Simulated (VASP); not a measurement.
Input of a VASP 6.6.1 run:

Contents of INCAR:

```
SYSTEM = NbAs
PREC = Accurate
ENCUT = 500
EDIFF = 1E-6
ISMEAR = 0
SIGMA = 0.1
LREAL = .FALSE.
LASPH = .TRUE.
NELM = 120
ALGO = Normal
ISIF = 2
LWAVE = .FALSE.
LCHARG = .FALSE.
GGA = PE
NBANDS = 26
GGA_COMPAT = .FALSE.
```

The input KPOINTS:

```
regular mesh
0
G
  16 16 16
  0 0 0
```

POSCAR

```
NbAs
1.0
   -1.7367507549      1.7367507549      5.8743256875
    1.7367507549     -1.7367507549      5.8743256875
    1.7367507549      1.7367507549     -5.8743256875
Nb As
2 2
Direct
   -0.0011110757     -0.0011110757      0.0000000000
    0.7488889243      0.2488889243      0.5000000000
    0.4171110757      0.4171110757      0.0000000000
    0.1671110757      0.6671110757      0.5000000000
```

Potentials or basis: VASP PAW PBE potentials, release 64 (Nb_sv, As).

The run is started by

```bash
$ cat potpaw_PBE.64/Nb_sv/POTCAR potpaw_PBE.64/As/POTCAR > POTCAR
$ mpirun -np 1 vasp_std > vasp.out
```

Question: Predict the band gap on the k mesh.

Answer: Zero (filled and empty bands touch).

Question: What does it give for the pressure?

Answer: 0.0 GPa.

Run time: the PBE single point behind this (4 atoms in its input) needed 35 min on one MPI rank of virtual AMD Turin. The host was shared with other jobs.
